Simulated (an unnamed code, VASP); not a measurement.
# Two plane-wave programs on In3GaAs4

```
In Ga As
1.0
     4.29130    0.00117   -0.00047
    -2.14462    3.71698    0.00066
    -0.00118    0.00196   14.12044
In Ga As
3 1 4
Direct
  0.33365 0.66590 0.00023
  0.66614 0.33354 0.25650
  0.66644 0.33386 0.74402
  0.33385 0.66650 0.50002
  0.33273 0.66703 0.18953
  0.33302 0.66737 0.67740
  0.66710 0.33318 0.44682
  0.66707 0.33262 0.93348
```

Change from the starting cell: cell x1, atoms moved at random (sigma 0.1 Å) and cell strained at random (1.5 %), then relaxed without symmetry.

Alike in both runs: functional PBE; k mesh 6 × 6 × 2; occupations gaussian, width 0.2 eV; no spin polarisation.

The unnamed code relaxed the structure, and its values are those at the end. VASP's run is a single point on that final structure, the one shown.

```csv
,VASP,unnamed code
version,VASP 6.6.1,unnamed code
potentials or method,"VASP PAW PBE potentials, release 64 (In_d, Ga_d, As)","scalar-relativistic, plane waves, PAW"
plane-wave cutoff (eV),520,420
valence electrons in the cell,72,112
```

|  | VASP | unnamed code | unnamed code less VASP |
| --- | --- | --- | --- |
| gap on the k mesh at the Fermi level (eV) | none | none | - |
| pressure (GPa) | 0.1 | 0.0 | -0.07 |

A gap of «none» marks a metal or a gap that the smearing closes. VASP's potentials hold 72 valence electrons a cell and the unnamed code's 112, so a difference there can come from the potentials and not from the codes.

Time and hardware:

- unnamed code: 5.3 min of wall time on 1 thread of an Intel Xeon Platinum 8375C (Ice Lake), started by `dft run input.yaml --threads 1 --pin off --max-ram 2560MiB --backend cpu --events-out ev --progress --plain --runs-dir out`.

Each run was timed once on a shared host, so it is rough. The unnamed code's time covers its whole relaxation, of 6 steps. The unnamed code was a development build. These times show the scale of the cost.
